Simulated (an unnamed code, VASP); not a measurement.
# YN: VASP beside the unnamed code

File POSCAR:

```
YN
1.0
    0.0000000000      2.4480479768      2.4480479768
    2.4480479768      0.0000000000      2.4480479768
    2.4480479768      2.4480479768      0.0000000000
Y N
1 1
Direct
    0.0000000000      0.0000000000      0.0000000000
    0.5000000000      0.5000000000      0.5000000000
```

The input INCAR.step1:

```
SYSTEM = YN
  PREC = Accurate
  ENCUT = 520
  EDIFF = 1E-5
  ISMEAR = 0
  SIGMA = 0.01
  LREAL = .FALSE.
  LASPH = .TRUE.
  NELM = 120
  ALGO = Normal
  ISIF = 2
  LWAVE = .TRUE.
  GGA = PE
  NBANDS = 15
  GGA_COMPAT = .FALSE.
```

The input INCAR.step2:

```
SYSTEM = YN
  PREC = Accurate
  ENCUT = 520
  EDIFF = 1E-6
  ISMEAR = 0
  SIGMA = 0.01
  LREAL = .FALSE.
  LASPH = .TRUE.
  NELM = 120
  ALGO = Normal
  ISIF = 2
  LWAVE = .FALSE.
  LCHARG = .TRUE.
  GGA = PE
  LHFCALC = .TRUE.
  HFSCREEN = 0.2079
  PRECFOCK = Normal
  LELF = .TRUE.
  LVHAR = .TRUE.
  ISTART = 1
  NBANDS = 15
  GGA_COMPAT = .FALSE.
```

KPOINTS

```
Automatic mesh
0
G
  6 6 6
  0 0 0
```

Input for the unnamed code:

```yaml
crystal:
  lattice:
    - [0.0, 2.4480479768, 2.4480479768]
    - [2.4480479768, 0.0, 2.4480479768]
    - [2.4480479768, 2.4480479768, 0.0]
  atoms:
    - { symbol: "Y", position: [0.0, 0.0, 0.0] }
    - { symbol: "N", position: [0.5, 0.5, 0.5] }
kpoints:
  mp_grid: { grid: [6, 6, 6] }
  band_path:
    path:
      - [0.0, 0.0, 0.0]
      - [0.5, 0.0, 0.5]
      - [0.625, 0.25, 0.625]
      - [0.375, 0.375, 0.75]
      - [0.5, 0.5, 0.5]
      - [0.5, 0.25, 0.75]
      - [0.0, 0.5, 0.5]
    npoints: 1
hamiltonian:
  xc: hse06
scf:
  occupations: { method: fixed }
  n_extra_bands: 4
output:
  forces: true
  stress: true
  eigenvalues: true
```

Alike in both runs: task single point; functional HSE06; k mesh 6 × 6 × 6; no spin polarisation.

|  | VASP | unnamed code |
| --- | --- | --- |
| version | VASP 6.6.1 | unnamed code |
| potentials or method | VASP PAW PBE potentials, release 64 (Y_sv, N) | plane waves, PAW |
| plane-wave cutoff (eV) | 520 | 420 |
| occupations | gaussian, width 0.01 eV | fixed |
| valence electrons in the cell | 16 | 16 |

```tsv
	VASP	unnamed code	unnamed code less VASP
gap on the k mesh at the Fermi level (eV)	1.09	1.09	0.000
pressure (GPa)	-1.8	-1.4	+0.36
```

The unnamed code's warnings: stress exchange threshold loose, stress scf threshold loose.

Run times:

|  | VASP | unnamed code |
| --- | --- | --- |
| wall time | not given | 11 s |
| run on | 1 core | 4 threads |
| processor | Intel Xeon 8259CL | Arm Neoverse V2 |
| launch command | `mpirun -np 1 vasp_std > vasp.out` | `dft run input.yaml --threads 4 --pin off --max-ram 3686MiB --backend cpu --events-out ev --progress --plain --runs-dir out` |

Each time is that of a single run on a host shared with other jobs, which can slow it. A run may also have computed things that aren't shown. The unnamed code was a development build.
